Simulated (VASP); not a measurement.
The system is GaAs.

```
Ga As
1.0
     3.99032    0.00000    0.00000
    -1.99516    3.45572    0.00000
     0.00000    0.00000    6.57843
Ga As
2 2
Cartesian
  0.0000 2.3038 0.0001
  1.9952 1.1519 3.2893
  0.0000 2.3038 2.4602
  1.9952 1.1519 5.7494
```

Base run:

* Program: VASP 6.6.1
* Functional: PBE0
* Potentials or basis: VASP PAW PBE potentials, release 64 (Ga_d, As)
* Cutoff: 520 eV
* k mesh: 6 × 6 × 3
* Occupations: gaussian, width 0.03 eV
* Spin: no spin polarisation

Its results: band gap on the k mesh 1.98 eV; pressure 0.5 GPa.

Question: The run is repeated on the same cell with these changes: functional from PBE0 to PBEsol. What comes out?

Answer: Band gap on the k mesh 0.43 eV; pressure 0.0 GPa.

Caveats: the PAW data sets were made with another functional, which shifts forces and pressure a little.

Of two timed runs behind this (inputs of 4 atoms), the shorter took 16 s of wall time and the longer 35 min, on 4 MPI ranks of Intel Xeon Platinum 8259CL (Skylake/Cascade Lake). The hosts were shared with other jobs, which can slow a run.
